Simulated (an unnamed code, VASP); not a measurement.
## Two plane-wave programs on Li2P

```
CELL_PARAMETERS angstrom
-2.06917 2.06917 5.74821
2.06917 -2.06917 5.74821
2.06917 2.06917 -5.74821
ATOMIC_POSITIONS crystal
Li 0.50000 0.00000 0.50000
Li 0.00000 0.50000 0.50000
Li 0.32264 0.32264 0.00000
Li 0.67736 0.67736 0.00000
P 0.10333 0.10333 0.00000
P 0.89667 0.89667 0.00000
```

Alike in both runs: task relaxation of cell and atoms; functional PBE; k mesh 12 × 12 × 12; occupations gaussian, width 0.1 eV; no spin polarisation.

|  | VASP | unnamed code |
| --- | --- | --- |
| version | VASP 6.6.1 | unnamed code |
| potentials or method | VASP PAW PBE potentials, release 64 (Li_sv, P) | scalar-relativistic, plane waves, PAW |
| plane-wave cutoff (eV) | 600 | 420 |
| valence electrons in the cell | 22 | 22 |

```tsv
	VASP	unnamed code	unnamed code less VASP
gap on the k mesh at the Fermi level, each at its own relaxed structure (eV)	none	none	-
relaxed volume (Å³/atom)	16.50	16.56	+0.060
relaxed length of the cell vector where the two differ most in proportion (Å)	6.434	6.449	+0.0146
```

A gap of «none» marks a metal or a gap that the smearing closes.

Noted on VASP's run: the cutoff is under 1.25 times that of the potentials, so the pressure is a little rough.

Run times:

|  | VASP | unnamed code |
| --- | --- | --- |
| wall time | not given | 41 s |
| run on | 1 core | 1 thread |
| processor | Intel Xeon Platinum 8259CL (Skylake/Cascade Lake) | Intel Xeon 6975P-C (Granite Rapids) |
| launch command | `mpirun -np 1 vasp_std > vasp.out` | `dft run input.yaml --threads 1 --pin off --max-ram 2560MiB --backend cpu --events-out ev --progress --plain --runs-dir out` |

Each run was timed once on a shared host, so it is rough. The unnamed code's time covers its whole relaxation, of 5 steps. The unnamed code was a development build. These times show the scale of the cost.
